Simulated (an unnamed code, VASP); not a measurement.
**Two plane-wave programs on ZnO**

File POSCAR:

```
ZnO
1.0
    3.2879671587      0.0000000000      0.0000000000
   -1.6439835793      2.8474630862      0.0000000000
    0.0000000000      0.0000000000      7.1304413500
Zn O
2 2
Direct
    0.0000000000      0.0000000000      0.2500000000
    0.0000000000      0.0000000000      0.7500000000
    0.6666666667      0.3333333333      0.7500000000
    0.3333333333      0.6666666667      0.2500000000
```

INCAR.step1

```
PREC = Accurate
ENCUT = 520
EDIFF = 1E-5
ISMEAR = -1
SIGMA = 0.05
LREAL = F
LASPH = T
NELM = 60
ALGO = Normal
ISIF = 2
LWAVE = T
LCHARG = F
GGA = PE
NBANDS = 26
KPAR = 4
```

The input INCAR.step2:

```
PREC = Accurate
ENCUT = 520
EDIFF = 1E-6
ISMEAR = -1
SIGMA = 0.05
LREAL = F
LASPH = T
NELM = 60
ALGO = Normal
ISIF = 2
LWAVE = F
LCHARG = F
GGA = PE
LHFCALC = T
HFSCREEN = 0.2079
PRECFOCK = Normal
ISTART = 1
NBANDS = 26
KPAR = 4
```

KPOINTS

```
Automatic mesh
0
Gamma
  6 6 4
```

input

```
crystal:
  lattice:
    - [3.2879671587, 0.0, 0.0]
    - [-1.6439835793, 2.8474630862, 0.0]
    - [0.0, 0.0, 7.13044135]
  atoms:
    - { symbol: Zn, position: [0.0, 0.0, 0.25] }
    - { symbol: Zn, position: [0.0, 0.0, 0.75] }
    - { symbol: O, position: [0.6666666667, 0.3333333333, 0.75] }
    - { symbol: O, position: [0.3333333333, 0.6666666667, 0.25] }
hamiltonian:
  xc: hse06
  pseudopotentials: { kind: paw }
kpoints:
  mp_grid: { grid: [6, 6, 4] }
  band_path:
    path:
      - [[0.0, 0.0, 0.0], [0.5, 0.0, 0.0], [0.3333333333, 0.3333333333, 0.0], [0.0, 0.0, 0.0], [0.0, 0.0, 0.5], [0.5, 0.0, 0.5], [0.3333333333, 0.3333333333, 0.5], [0.0, 0.0, 0.5]]
      - [[0.5, 0.0, 0.5], [0.5, 0.0, 0.0]]
      - [[0.3333333333, 0.3333333333, 0.0], [0.3333333333, 0.3333333333, 0.5]]
    npoints: 4
scf:
  occupations: { method: fermi_dirac, width: 0.05 }
  n_extra_bands: 10
output:
  forces: true
  stress: true
  eigenvalues: true
  fatbands: false
```

Alike in both runs: functional HSE06; k mesh 6 × 6 × 4; occupations fermi-dirac, width 0.05 eV; no spin polarisation.

|  | VASP | unnamed code |
| --- | --- | --- |
| version | VASP 6.6.1 | unnamed code |
| potentials or method | VASP PAW PBE potentials, release 64 (Zn, O) | unnamed-code PAW |
| plane-wave cutoff (eV) | 520 | 420 |
| valence electrons in the cell | 36 | 36 |
| task | single point | band structure |

The unnamed code gave:

* gap on the k mesh at the Fermi level (eV): 2.42
* least direct gap on the mesh (eV): 2.42
* pressure (GPa): -3.0
* traceless stress, the component that is largest in VASP (GPa): 3.63

Task: Which values does VASP return?

Result: gap on the k mesh at the Fermi level (eV): 2.39; least direct gap on the mesh (eV): 2.39; pressure (GPa): -2.3; traceless stress, the component that is largest in VASP (GPa): 2.76.

The functional is the same, so the differences come from potentials, cutoffs and numerics.

How long it took:

- unnamed code: 60 s of wall time on 1 NVIDIA H100 GPU, with 2 threads of an AMD EPYC 7R13 (Zen 3).

Each run was timed once on a shared host, so it is rough. A run may also have computed things that aren't shown. The unnamed code was a development build.
